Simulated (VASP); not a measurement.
Wanted: the native input for a VASP 6.6.1 run.

```
Task                   : single point
Functional             : r2SCAN
Potentials or basis    : VASP PAW PBE potentials, release 64 (Fe, Co)
Cutoff                 : 520 eV
k mesh                 : 12 × 12 × 12
Occupations            : gaussian, width 0.1 eV
Spin                   : no spin polarisation
Dipole correction      : no
Further INCAR settings : ALGO = Normal; EDIFF = 1e-06; NBANDS = 26
```

The system is FeCo3.

```
CELL_PARAMETERS angstrom
3.41115 0.00000 0.00000
0.00000 3.41115 0.00000
0.00000 0.00000 3.41115
ATOMIC_POSITIONS crystal
Fe 0.00000 0.00000 0.00000
Co 0.50000 0.50000 0.00000
Co 0.50000 0.00000 0.50000
Co 0.00000 0.50000 0.50000
```

These files were run (other wordings do the same):

POSCAR

```
FeCo3
1.0
    3.4111504677      0.0000000000      0.0000000000
    0.0000000000      3.4111504677      0.0000000000
    0.0000000000      0.0000000000      3.4111504677
Fe Co
1 3
Direct
    0.0000000000      0.0000000000      0.0000000000
    0.5000000000      0.5000000000      0.0000000000
    0.5000000000      0.0000000000      0.5000000000
    0.0000000000      0.5000000000      0.5000000000
```

INCAR.step1

```
SYSTEM = FeCo3
PREC = Accurate ; ENCUT = 520
ISMEAR = 0 ; SIGMA = 0.1
LREAL = .FALSE. ; LASPH = .TRUE.
NELM = 100 ; NBANDS = 26
GGA = PE ; ALGO = Normal
EDIFF = 1E-4 ; LWAVE = .TRUE.
LCHARG = .FALSE.
```

INCAR.step2

```
SYSTEM = FeCo3
PREC = Accurate ; ENCUT = 520
EDIFF = 1E-6 ; ISMEAR = 0
SIGMA = 0.1 ; LREAL = .FALSE.
LASPH = .TRUE. ; NELM = 100
ALGO = Normal ; ISIF = 2
LWAVE = .FALSE. ; LCHARG = .FALSE.
METAGGA = R2SCAN ; LMIXTAU = .TRUE.
NBANDS = 26 ; ISTART = 1
```

KPOINTS

```
regular mesh
0
G
  12 12 12
  0 0 0
```

Potentials or basis: VASP PAW PBE potentials, release 64 (Fe, Co).

Launch:

```bash
$ cat potpaw_PBE.64/Fe/POTCAR potpaw_PBE.64/Co/POTCAR > POTCAR
$ cp INCAR.step1 INCAR
$ mpirun -np 1 vasp_std > vasp.out
$ cp INCAR.step2 INCAR
$ mpirun -np 1 vasp_std > vasp.out
```

Results of the run:

```
Pressure               : 0.3 GPa
Band gap on the k mesh : zero (an odd number of electrons rules out a gap without spin polarisation)
```

Caveat: the PAW data sets were made with another functional, which shifts forces and pressure a little; the run has no spin polarisation.

Wall time 3.1 min on 1 thread of Intel(R) Xeon(R) 6975P-C (Granite Rapids), on a shared host, peak memory 0.21 GiB.
